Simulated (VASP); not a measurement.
NbTe, 2 atoms in the cell. The typed cell holds 2 atoms: a = 3.703 Å, b = 3.703 Å, c = 3.694 Å, α = 90.00°, β = 90.00°, γ = 120.00°.  This cell differs from its parent crystal: atoms moved at random.

```yaml
Program: VASP 6.6.1
Task: single point
Functional: PBE
Potentials_or_basis: VASP PAW PBE potentials, release 64 (Te, Nb_sv)
Cutoff: 520 eV
k_mesh: 8 × 8 × 7
Occupations: fermi-dirac, width 0.05 eV
Spin: no spin polarisation
Dipole_correction: no
Further_INCAR_settings: ALGO = Normal; EDIFF = 1e-06; NBANDS = 16
```

Potentials or basis: VASP PAW PBE potentials, release 64 (Te, Nb_sv).

Launch:

```console
$ cat potpaw_PBE.64/Te/POTCAR potpaw_PBE.64/Nb_sv/POTCAR > POTCAR
$ mpirun -np 1 vasp_std > vasp.out
```

Hardware: 1 thread of Intel Xeon 6975P-C, with other jobs on the host.

Question: How long does it take, and how much memory?

Answer: It took 100 s on 1 thread of Intel Xeon 6975P-C, on a shared host, peak memory 0.29 GiB. Counts: scf iterations 13, k points 226.
